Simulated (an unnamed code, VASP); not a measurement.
**Co in VASP and in the unnamed code**

```
Co
1.0
     2.42715    0.00000    0.00000
    -1.21357    2.10197    0.00000
     0.00000    0.00000    3.91265
Co
2
Cartesian
  0.0000 1.4013 0.9782
  1.2136 0.7007 2.9345
```

Alike in both runs: task single point; functional r2SCAN; k mesh 15 × 15 × 8; occupations gaussian, width 0.1 eV; no spin polarisation.

|  | VASP | unnamed code |
| --- | --- | --- |
| version | VASP 6.6.1 | unnamed code |
| potentials or method | VASP PAW PBE potentials, release 64 (Co) | plane waves (500 eV) with PAW, scalar-relativistic |
| plane-wave cutoff (eV) | 520 | 500 |
| valence electrons in the cell | 18 | 34 |

The unnamed code gave:

```
pressure (GPa)                                                : -0.9
traceless stress, the component that is largest in VASP (GPa) : 0.08
```

Task: What did VASP give for the same quantities?

Result: Pressure (GPa): -0.7; traceless stress, the component that is largest in VASP (GPa): 0.03.

VASP's potentials were made for PBE, not for r2SCAN. VASP's potentials hold 18 valence electrons a cell and the unnamed code's 34, so a difference there can come from the potentials and not from the codes.

Time and hardware:

- unnamed code: 3 s of wall time on 2 threads of an AMD EPYC 9R14 (Zen 4), started by `dft run input.yaml --threads 2 --pin off --max-ram 5120MiB --backend cpu --events-out ev --progress --plain --runs-dir out`.

Each run was timed once on a shared host, so it is rough. A run may also have computed things that aren't shown. The unnamed code was a development build.
